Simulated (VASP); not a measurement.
# Ta2S (P4/mmm) in VASP: a series of runs

Ta2S is run at these levels: PBE; tasks: single point, relaxation of cell and atoms.

All numbers are computed with VASP 6.6.1; they aren't measurements. Logs are shortened: lines on timing, memory, paths and dates and some standing lists are left out, and cuts for length are marked.

**1. The cell of the first run**

Symmetry: P4/mmm, No. 123, tetragonal system. Conventional cell: a = 2.791 Å, b = 2.791 Å, c = 7.583 Å, α = 90.00°, β = 90.00°, γ = 90.00°. Ta (site symmetry 4mm) has 1 S at 2.38 Å and 5 Ta at 2.79 to 2.83 Å within 3.1 Å. S (site symmetry 4/mmm) has 2 Ta at 2.38 Å and 4 S at 2.79 Å within 3.1 Å.

**2. Single point, PBE**

INCAR reads:

```
PREC = Accurate
ENCUT = 520
EDIFF = 1E-6
ISMEAR = 0
SIGMA = 0.1
LREAL = False
LASPH = True
NELM = 80
ALGO = Normal
ISIF = 2
LWAVE = False
LCHARG = False
GGA = PE
NBANDS = 21
```

KPOINTS reads:

```
Automatic mesh
0
Gamma
  6 6 4
```

POSCAR reads:

```
Ta2S
1.0
    2.7909838918      0.0000000000      0.0000000000
    0.0000000000      2.7909838918      0.0000000000
    0.0000000000      0.0000000000      7.5827123595
Ta S
2 1
Direct
    0.5000000000      0.5000000000      0.1864935440
    0.5000000000      0.5000000000      0.8135064560
    0.5000000000      0.5000000000      0.5000000000
```

Potentials or basis: VASP PAW PBE potentials, release 64 (Ta_pv, S).

Launch:

```bash
$ cat potpaw_PBE.64/Ta_pv/POTCAR potpaw_PBE.64/S/POTCAR > POTCAR
$ mpirun -np 1 vasp_std > vasp.out
```

OUTCAR:

```text
PREC = Accurate
   ENCUT = 520
   EDIFF = 1E-6
   ISMEAR = 0
   LREAL = False
   LASPH = True
   NELM = 80
   ISIF = 2
   GGA = PE

 ion  position               nearest neighbor table
   1  0.500  0.500  0.186-   3 2.38   2 2.83
   2  0.500  0.500  0.814-   3 2.38   1 2.83
   3  0.500  0.500  0.500-   1 2.38   2 2.38

  LATTYP: Found a simple tetragonal cell.
 ALAT       =     2.7909838918
 C/A-ratio  =     2.7168599510

  Lattice vectors:

 A1 = (   2.7909838918,   0.0000000000,   0.0000000000)
 A2 = (   0.0000000000,   2.7909838918,   0.0000000000)
 A3 = (   0.0000000000,   0.0000000000,   7.5827123595)

Analysis of symmetry for initial positions (statically):
=====================================================================
 Subroutine PRICEL returns:
 Original cell was already a primitive cell.

 Routine SETGRP: Setting up the symmetry group for a
 simple tetragonal supercell.

 Subroutine GETGRP returns: Found 16 space group operations
 (whereof 16 operations were pure point group operations)
 out of a pool of 16 trial point group operations.

The static configuration has the point symmetry D_4h.

Analysis of symmetry for dynamics (positions and initial velocities):
=====================================================================
 Subroutine PRICEL returns:
 Original cell was already a primitive cell.

 Routine SETGRP: Setting up the symmetry group for a
 simple tetragonal supercell.

 Subroutine GETGRP returns: Found 16 space group operations
 (whereof 16 operations were pure point group operations)
 out of a pool of 16 trial point group operations.

The dynamic configuration has the point symmetry D_4h.

 Subroutine INISYM returns: Found 16 space group operations
 (whereof 16 operations are pure point group operations),
 and found     1 'primitive' translations

----------------------------------------------------------------------------------------

                                     Primitive cell

  volume of cell :      59.0662

  direct lattice vectors                    reciprocal lattice vectors
     2.790983892  0.000000000  0.000000000     0.358296586  0.000000000  0.000000000
     0.000000000  2.790983892  0.000000000     0.000000000  0.358296586  0.000000000
     0.000000000  0.000000000  7.582712360     0.000000000  0.000000000  0.131878931

  length of vectors
     2.790983892  2.790983892  7.582712360     0.358296586  0.358296586  0.131878931

  position of ions in fractional coordinates (direct lattice)
     0.500000000  0.500000000  0.186493544
     0.500000000  0.500000000  0.813506456
     0.500000000  0.500000000  0.500000000

  ion indices of the primitive-cell ions
   primitive index   ion index
                 1           1
                 2           2
                 3           3

----------------------------------------------------------------------------------------

 KPOINTS: Automatic mesh

Automatic generation of k-mesh.
 Grid dimensions read from file:
 generate k-points for:    6    6    4

 Generating k-lattice:

  Cartesian coordinates                     Fractional coordinates (reciprocal lattice)
     0.059716098  0.000000000  0.000000000     0.166666667  0.000000000  0.000000000
     0.000000000  0.059716098  0.000000000     0.000000000  0.166666667  0.000000000
     0.000000000  0.000000000  0.032969733     0.000000000  0.000000000  0.250000000

  Length of vectors
     0.059716098  0.059716098  0.032969733

  Shift w.r.t. Gamma in fractional coordinates (k-lattice)
     0.000000000  0.000000000  0.000000000

 Subroutine IBZKPT returns following result:
 ===========================================

 Found     30 irreducible k-points:

 Following reciprocal coordinates:
            Coordinates               Weight
  0.000000  0.000000  0.000000      1.000000
  0.166667  0.000000  0.000000      4.000000
  0.333333  0.000000  0.000000      4.000000
  0.500000  0.000000  0.000000      2.000000
  0.166667  0.166667  0.000000      4.000000
  0.333333  0.166667  0.000000      8.000000
[... 16 lines left out ...]
  0.333333  0.000000  0.500000      4.000000
  0.500000  0.000000  0.500000      2.000000
 [... further k-points ...]
   k-points           NKPTS =     30   k-points in BZ     NKDIM =     30   number of bands    NBANDS=     21
   number of dos      NEDOS =    301   number of ions     NIONS =      3
   total plane-waves  NPLWV =  32256
   dimension x,y,z NGX =    24 NGY =   24 NGZ =   56
   dimension x,y,z NGXF=    48 NGYF=   48 NGZF=  112
   ions per type =               2   1
   NGX,Y,Z   is equivalent  to a cutoff of  14.30, 14.30, 12.28 a.u.
   NGXF,Y,Z  is equivalent  to a cutoff of  28.59, 28.59, 24.56 a.u.
 SYSTEM =  unknown system
   PREC   = accura    normal or accurate (medium, high low for compatibility)
   ISTART =      0    job   : 0-new  1-cont  2-samecut
   ICHARG =      2    charge: 1-file 2-atom 10-const
   ISPIN  =      1    spin polarized calculation?
   LNONCOLLINEAR =      F non collinear calculations
   LSORBIT =      F    spin-orbit coupling
   LASPH  =      T    aspherical Exc in radial PAW
   ENCUT  =  520.0 eV  38.22 Ry    6.18 a.u.   5.19  5.19 14.10*2*pi/ulx,y,z
   NELM   =     80;   NELMIN=  2; NELMDL= -5     # of ELM steps
   EDIFF  = 0.1E-05   stopping-criterion for ELM
   LREAL  =      F    real-space projection
   EDIFFG = 0.1E-04   stopping-criterion for IOM
   NSW    =      0    number of steps for IOM
   IBRION =     -1    ionic relax: 0-MD 1-quasi-New 2-CG
   NFREE  =      0    steps in history (QN), initial steepest desc. (CG)
   ISIF   =      2    stress and relaxation
   ISYM   =      2    0-nonsym 1-usesym 2-fastsym
   POTIM  = 0.5000    time-step for ionic-motion
   TEBEG  =    0.0;   TEEND  =   0.0 temperature during run
   PSTRESS=    0.0 pullay stress
   NELECT =      28.0000    total number of electrons
   NUPDOWN=      -1.0000    fix difference up-down
   EMIN   =  10.00;   EMAX   =-10.00  energy-range for DOS
   EFERMI =   0.00;   METHOD = LEGACY
   ISMEAR =     0;   SIGMA  =   0.10  broadening in eV -4-tet -1-fermi 0-gaus
   EFERMI_NEDOS =   21; number of points for ismear=-14 and -15
   IALGO  =     38    algorithm
   IMIX   =      4    mixing-type and parameters
     AMIX     =   0.40;   BMIX     =  1.00
     AMIX_MAG =   1.60;   BMIX_MAG =  1.00
  volume/ion in A,a.u.               =      19.69       132.87
  Fermi-wavevector in a.u.,A,eV,Ry     =   1.276481  2.412200 22.169391  1.629404
  Thomas-Fermi vector in A             =   2.409135
   LORBIT       =      0    0 simple, 1 ext, 2 COOP (PROOUT), +10 PAW based schemes
   GGA     = PE    functional components
   LHFCALC =     F    Hartree Fock is set to
   AEXX    =    0.0000 exact exchange contribution
   IVDW    =     0    specifies the selected vdW correction
   LEPSILON=     F    determine dielectric tensor
   LRPA    =     F    only Hartree local field effects (RPA)
 non-spin polarized calculation
 Gauss-broadening in eV      SIGMA  =   0.10
  energy-cutoff  :      520.00
  volume of cell :       59.07
 maximum number of plane-waves:      1628
 NGX is ok and might be reduce to    24
   NGX = 11   NGY = 11   NGZ = 29

 number of electron      28.0000005 magnetization

 Free energy of the ion-electron system (eV)
  ---------------------------------------------------
  ext. energy  EPLUGINS =         0.00000000
  ---------------------------------------------------
  free energy    TOTEN  =       -25.60301987 eV

  energy without entropy =      -25.58641588  energy(sigma->0) =      -25.59471788

 E-fermi :   5.2795     XC(G=0): -11.3878

 val. band max:        5.2648976586   @ k =   0.3333   0.1667   0.0000
 cond. band min:       5.2847364367   @ k =   0.0000   0.0000   0.0000
 fundamental gap:      0.0198387782
 Fermi energy:         5.2795313495

 k-point     1 :       0.0000    0.0000    0.0000
  band No.  band energies     occupation
      1     -29.5240      2.00000
      2     -29.0728      2.00000
      3     -28.4719      2.00000
      4     -28.4719      2.00000
      5     -28.4325      2.00000
      6     -28.4325      2.00000
[... 13 lines left out ...]
     20       9.3933      0.00000
     21      10.9492      0.00000

 k-point     2 :       0.1667    0.0000    0.0000
  band No.  band energies     occupation
      1     -29.4936      2.00000
      2     -29.0476      2.00000
      3     -28.7309      2.00000
      4     -28.6858      2.00000
      5     -28.4500      2.00000
      6     -28.4112      2.00000
[... 13 lines left out ...]
     20       9.9019      0.00000
     21      10.1282      0.00000

 k-point     3 :       0.3333    0.0000    0.0000
  band No.  band energies     occupation
      1     -29.4322      2.00000
      2     -29.2221      2.00000
      3     -29.1676      2.00000
      4     -28.9962      2.00000
      5     -28.4060      2.00000
      6     -28.3681      2.00000
[... 13 lines left out ...]
     20       9.3337      0.00000
     21       9.6149      0.00000

 k-point     4 :       0.5000    0.0000    0.0000
  band No.  band energies     occupation
      1     -29.4559      2.00000
      2     -29.4010      2.00000
      3     -29.3967      2.00000
      4     -28.9708      2.00000
      5     -28.3838      2.00000
      6     -28.3464      2.00000
[... 13 lines left out ...]
     20       9.4837      0.00000
     21       9.7445      0.00000

 k-point     5 :       0.1667    0.1667    0.0000
  band No.  band energies     occupation
      1     -29.4637      2.00000
      2     -29.0228      2.00000
      3     -28.7166      2.00000
      4     -28.6957      2.00000
      5     -28.6713      2.00000
      6     -28.6522      2.00000
[... 13 lines left out ...]
     20       8.6076      0.00000
     21       8.9503      0.00000
[... 382 lines left out ...]
     20      10.3903      0.00000
     21      10.9556      0.00000

 k-point    22 :       0.1667    0.0000    0.5000
  band No.  band energies     occupation
      1     -29.4861      2.00000
      2     -29.0561      2.00000
      3     -28.7308      2.00000
      4     -28.6860      2.00000
      5     -28.4499      2.00000
      6     -28.4112      2.00000
[... 13 lines left out ...]
     20       9.8553      0.00000
     21      10.1084      0.00000

 k-point    23 :       0.3333    0.0000    0.5000
  band No.  band energies     occupation
      1     -29.4253      2.00000
      2     -29.2219      2.00000
      3     -29.1679      2.00000
      4     -29.0038      2.00000
      5     -28.4060      2.00000
      6     -28.3682      2.00000
[... 13 lines left out ...]
     20       8.5663      0.00000
     21       9.7401      0.00000

 k-point    24 :       0.5000    0.0000    0.5000
  band No.  band energies     occupation
      1     -29.4556      2.00000
      2     -29.3970      2.00000
      3     -29.3945      2.00000
      4     -28.9780      2.00000
      5     -28.3838      2.00000
      6     -28.3465      2.00000
[... 13 lines left out ...]
     20       9.2338      0.00000
     21       9.8395      0.00000

 [... further k-points ...]
[... 5 lines left out ...]
  --------------------------------------------------------------------------------------
  -------------------------------------------------------------------------------------
  Total       -0.0724324     -0.0724324      0.1517052      0.0000000     -0.0000000      0.0000000
  in kB       -1.9647365     -1.9647365      4.1150175      0.0000000     -0.0000000      0.0000000
  external PRESSURE =       0.0618481 kB  Pullay stress =       0.0000000 kB

 VOLUME and BASIS-vectors are now :
 -----------------------------------------------------------------------------
  energy-cutoff  :      520.00
  volume of cell :       59.07
      direct lattice vectors                 reciprocal lattice vectors
     2.790983892  0.000000000  0.000000000     0.358296586  0.000000000  0.000000000
     0.000000000  2.790983892  0.000000000     0.000000000  0.358296586  0.000000000
     0.000000000  0.000000000  7.582712360     0.000000000  0.000000000  0.131878931

 POSITION                                       TOTAL-FORCE (eV/Angst)
 -----------------------------------------------------------------------------------
      1.39549      1.39549      1.41413        -0.000000      0.000000      0.002140
      1.39549      1.39549      6.16859         0.000000     -0.000000     -0.002140
      1.39549      1.39549      3.79136        -0.000000     -0.000000      0.000000
 -----------------------------------------------------------------------------------
    total drift:                                0.000000     -0.000000      0.000000

  FREE ENERGIE OF THE ION-ELECTRON SYSTEM (eV)
  ---------------------------------------------------
  free  energy   TOTEN  =       -25.6030198669 eV

  energy  without entropy=      -25.5864158840  energy(sigma->0) =      -25.59471788
```

It took 14 s on 1 thread of Intel Xeon 6975P-C (Granite Rapids), shared host; peak memory 0.19 GiB.

What came out:

```
Free energy            : -25.6030 eV
Pressure               : 0.0 GPa
Band gap on the k mesh : zero (band 14 reaches 6.37 eV, above the bottom of band 15 at 4.81 eV)
```

Forces on the atoms (eV/Å):
```
Ta   0.000  0.000  0.002
Ta   0.000  0.000 -0.002
S    0.000  0.000  0.000
```

Caveat: the k points lie up to 0.38 Å⁻¹ apart; spin-orbit coupling is left out, which moves the levels of the heavy elements.

**3. Single point, PBE**

This run uses another cell than the first one, of 19.84 Å³/atom, 1.008 times its volume.

INCAR reads:

```
ALGO = Normal
EDIFF = 1E-6
ENCUT = 520
GGA = PE
ISIF = 2
ISMEAR = 0
LASPH = True
LCHARG = True
LELF = True
LREAL = False
LVHAR = True
LWAVE = False
NBANDS = 21
NELM = 80
PREC = Accurate
SIGMA = 0.1
```

KPOINTS reads:

```
k-points
0
Gamma
  6 6 4
```

POSCAR reads:

```
Ta2S
1.0
    3.0373784600      0.0000000000      0.0000000000
    0.0000000000      3.0373784600      0.0000000000
    0.0000000000      0.0000000000      6.4513241700
Ta S
2 1
Direct
    0.5000000000      0.5000000000      0.2581989100
    0.5000000000      0.5000000000      0.7418010900
    0.5000000000      0.5000000000      0.5000000000
```

Potentials or basis: VASP PAW PBE potentials, release 64 (Ta_pv, S).

Launch:

```bash
$ cat potpaw_PBE.64/Ta_pv/POTCAR potpaw_PBE.64/S/POTCAR > POTCAR
$ mpirun -np 1 vasp_std > vasp.out
```

Wall time 13 s (1 thread of Intel Xeon 6975P-C (Granite Rapids), shared host); peak memory 0.18 GiB.

Results (log left out):

```
Free energy            : 1.2019 eV
Pressure               : 157.0 GPa
Largest force          : 59.950 eV/Å
Band gap on the k mesh : zero (band 14 reaches 5.34 eV, above the bottom of band 15 at 3.76 eV)
```

Forces on the atoms (eV/Å):
```
Ta    0.000   0.000 -59.950
Ta    0.000   0.000  59.950
S     0.000   0.000   0.000
```

Stress tensor (GPa, compression positive):
```
-12.12   0.00   0.00
  0.00 -12.12   0.00
  0.00   0.00 495.18
```

Levels at points of the mesh, in eV from the Fermi level:
```
           k point  band 12  band 13  band 14  band 15  band 16  band 17
(0.00, 0.00, 0.00)    -1.98    -1.95    -1.84    -0.83     0.84     0.84
(0.50, 0.00, 0.00)    -1.33    -1.16    -0.48     0.91     1.06     1.75
(0.50, 0.50, 0.00)    -1.30    -0.90    -0.90     2.44     2.44     2.99
(0.00, 0.00, 0.50)    -3.28    -1.84    -1.00     0.48     0.48     2.79
(0.50, 0.00, 0.50)    -2.26    -1.62     0.75     1.36     1.84     2.08
(0.50, 0.50, 0.50)    -1.69    -1.64    -1.64     5.06     5.10     5.10
```

Caveat: spin-orbit coupling is left out, which moves the levels of the heavy elements; forces of over 1 eV/Å act on the atoms, so gaps and moduli don't describe the material at rest.

**4. Single point, PBE, collinear spin, ferromagnetic start**

INCAR reads:

```
SYSTEM = Ta2S
PREC = Accurate ; ENCUT = 520
EDIFF = 1E-6 ; ISMEAR = 0
SIGMA = 0.1 ; LREAL = .FALSE.
LASPH = .TRUE. ; NELM = 150
ALGO = Normal ; ISIF = 2
LWAVE = .FALSE. ; LCHARG = .TRUE.
ISPIN = 2 ; MAGMOM = 1 1 0
LORBIT = 11 ; LMAXMIX = 4
GGA = PE ; LELF = .TRUE.
LVHAR = .TRUE. ; NBANDS = 25
```

KPOINTS reads:

```
regular mesh
0
G
  6 6 2
  0 0 0
```

POSCAR reads:

```
Ta2S
1.0
    2.7909838918      0.0000000000      0.0000000000
    0.0000000000      2.7909838918      0.0000000000
    0.0000000000      0.0000000000      7.5827123595
Ta S
2 1
Direct
    0.5000000000      0.5000000000      0.1864935440
    0.5000000000      0.5000000000      0.8135064560
    0.5000000000      0.5000000000      0.5000000000
```

Launch:

```bash
$ cat potpaw_PBE.64/Ta_pv/POTCAR potpaw_PBE.64/S/POTCAR > POTCAR
$ mpirun -np 1 vasp_std > vasp.out
```

Run time: 31 s. Hardware: 1 thread of Intel Xeon 6975P-C (Granite Rapids), shared host; peak memory 0.22 GiB.

It converged, with:

| Item | Value |
| --- | --- |
| Free energy | -25.5968 eV |
| Pressure | 0.1 GPa |
| Largest force | 0.160 eV/Å |
| Band gap on the k mesh | zero (filled and empty bands overlap) |
| Net moment | 0.00 μB per cell |
| Valence electrons inside the program's atomic spheres | Ta 8.90; S 3.65 |

Forces on the atoms (eV/Å):
```
Ta   0.000  0.000 -0.160
Ta   0.000  0.000  0.160
S    0.000  0.000  0.000
```

Stress tensor (GPa, compression positive):
```
-0.86  0.00  0.00
 0.00 -0.86  0.00
 0.00  0.00  2.03
```

Levels at points of the mesh, in eV from the Fermi level:
Spin up:
| k point | band 12 | band 13 | band 14 | band 15 | band 16 | band 17 |
| --- | --- | --- | --- | --- | --- | --- |
| (0.00, 0.00, 0.00) | -1.93 | -1.91 | 0.04 | 0.04 | 3.59 | 3.59 |
| (0.50, 0.00, 0.00) | -1.78 | -1.38 | -0.58 | 1.00 | 2.33 | 2.40 |
| (0.50, 0.50, 0.00) | -2.71 | -0.62 | -0.62 | 0.15 | 0.15 | 0.66 |
| (0.00, 0.00, 0.50) | -1.94 | -1.27 | 0.18 | 0.18 | 2.55 | 2.55 |
| (0.50, 0.00, 0.50) | -1.87 | 0.33 | 1.15 | 1.16 | 1.19 | 2.35 |
| (0.50, 0.50, 0.50) | -2.81 | -1.68 | -1.68 | 2.07 | 2.07 | 3.13 |
Spin down:
```tsv
k point	band 11	band 12	band 13	band 14	band 15	band 16	band 17	band 18
(0.00, 0.00, 0.00)	-2.34	-1.93	-1.91	0.04	0.04	3.59	3.59	3.96
(0.50, 0.00, 0.00)	-2.37	-1.78	-1.38	-0.58	1.00	2.33	2.40	2.67
(0.50, 0.50, 0.00)	-3.48	-2.71	-0.62	-0.62	0.16	0.16	0.66	3.97
(0.00, 0.00, 0.50)	-2.32	-1.94	-1.27	0.18	0.18	2.55	2.55	3.53
(0.50, 0.00, 0.50)	-2.31	-1.87	0.33	1.15	1.16	1.19	2.35	2.65
(0.50, 0.50, 0.50)	-3.42	-2.81	-1.68	-1.68	2.08	2.08	3.13	4.29
```

Caveat: the k points lie up to 0.41 Å⁻¹ apart; spin-orbit coupling is left out, which moves the levels of the heavy elements.

[end of part 1 of 2]
